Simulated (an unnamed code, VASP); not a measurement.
# Ga4AsP3: VASP beside the unnamed code

File POSCAR:

```
Ga4AsP3
1.0
    5.5040447875      0.0000000000      0.0000000000
    0.0000000000      5.5040447875      0.0000000000
    0.0000000000      0.0000000000      5.5040447875
P Ga As
3 4 1
Direct
    0.5000000000      0.0000000000      0.0000000000
    0.0000000000      0.5000000000      0.0000000000
    0.0000000000      0.0000000000      0.5000000000
    0.2458135314      0.7541864686      0.7541864686
    0.7541864686      0.2458135314      0.7541864686
    0.7541864686      0.7541864686      0.2458135314
    0.2458135314      0.2458135314      0.2458135314
    0.5000000000      0.5000000000      0.5000000000
```

File INCAR.step1:

```
SYSTEM = Ga4AsP3
ALGO = Normal ; EDIFF = 1E-4
ENCUT = 520 ; GGA = PE
ISMEAR = 0 ; LASPH = .TRUE.
LCHARG = .FALSE. ; LREAL = .FALSE.
LWAVE = .TRUE. ; NBANDS = 46
NELM = 80 ; PREC = Accurate
SIGMA = 0.01
```

Contents of INCAR.step2:

```
SYSTEM = Ga4AsP3
ALGO = Normal ; EDIFF = 1E-6
ENCUT = 520 ; ISIF = 2
ISMEAR = 0 ; ISTART = 1
LASPH = .TRUE. ; LCHARG = .FALSE.
LMIXTAU = .TRUE. ; LREAL = .FALSE.
LWAVE = .FALSE. ; METAGGA = R2SCAN
NBANDS = 46 ; NELM = 80
PREC = Accurate ; SIGMA = 0.01
```

Contents of KPOINTS:

```
k-points
0
G
  6 6 6
  0 0 0
```

Input for the unnamed code:

```yaml
crystal:
  lattice:
    - [5.5040447875, 0.0, 0.0]
    - [0.0, 5.5040447875, 0.0]
    - [0.0, 0.0, 5.5040447875]
  atoms:
    - { symbol: P, position: [0.5, 0.0, 0.0] }
    - { symbol: Ga, position: [0.2458135314, 0.7541864686, 0.7541864686] }
    - { symbol: P, position: [0.0, 0.5, 0.0] }
    - { symbol: Ga, position: [0.7541864686, 0.2458135314, 0.7541864686] }
    - { symbol: P, position: [0.0, 0.0, 0.5] }
    - { symbol: Ga, position: [0.7541864686, 0.7541864686, 0.2458135314] }
    - { symbol: As, position: [0.5, 0.5, 0.5] }
    - { symbol: Ga, position: [0.2458135314, 0.2458135314, 0.2458135314] }
kpoints:
  mp_grid: { grid: [6, 6, 6] }
  band_path:
    path: [[0.0, 0.0, 0.0], [0.0, 0.5, 0.0], [0.5, 0.5, 0.0], [0.5, 0.5, 0.5]]
    npoints: 1
hamiltonian:
  xc: r2scan
scf:
  occupations: { method: fixed }
  n_extra_bands: 6
output:
  forces: true
  stress: true
  eigenvalues: true
```

Alike in both runs: task single point; functional r2SCAN; k mesh 6 × 6 × 6; no spin polarisation.

|  | VASP | unnamed code |
| --- | --- | --- |
| version | VASP 6.6.1 | unnamed code |
| potentials or method | VASP PAW PBE potentials, release 64 (P, Ga_d, As) | plane waves, PAW |
| plane-wave cutoff (eV) | 520 | 500 |
| occupations | gaussian, width 0.01 eV | fixed |
| valence electrons in the cell | 72 | 82 |

|  | VASP | unnamed code | unnamed code less VASP |
| --- | --- | --- | --- |
| gap on the k mesh at the Fermi level (eV) | 1.58 | 1.58 | -0.001 |
| pressure (GPa) | 0.0 | 0.0 | -0.01 |

VASP's potentials were made for PBE, not for r2SCAN. VASP's potentials hold 72 valence electrons a cell and the unnamed code's 82, so a difference there can come from the potentials and not from the codes.

Cost of the runs:

|  | VASP | unnamed code |
| --- | --- | --- |
| wall time | not given | 13 s |
| run on | 1 core | 4 threads |
| processor | AMD EPYC 9R45 (Zen 5) | Arm Neoverse V1 |
| launch command | `mpirun -np 1 vasp_std > vasp.out` | `dft run input.yaml --threads 4 --pin off --max-ram 6451MiB --backend cpu --events-out ev --progress --plain --runs-dir out` |

Each run was timed once on a shared host, so it is rough. A time includes anything else that the run computed. The unnamed code was a development build.
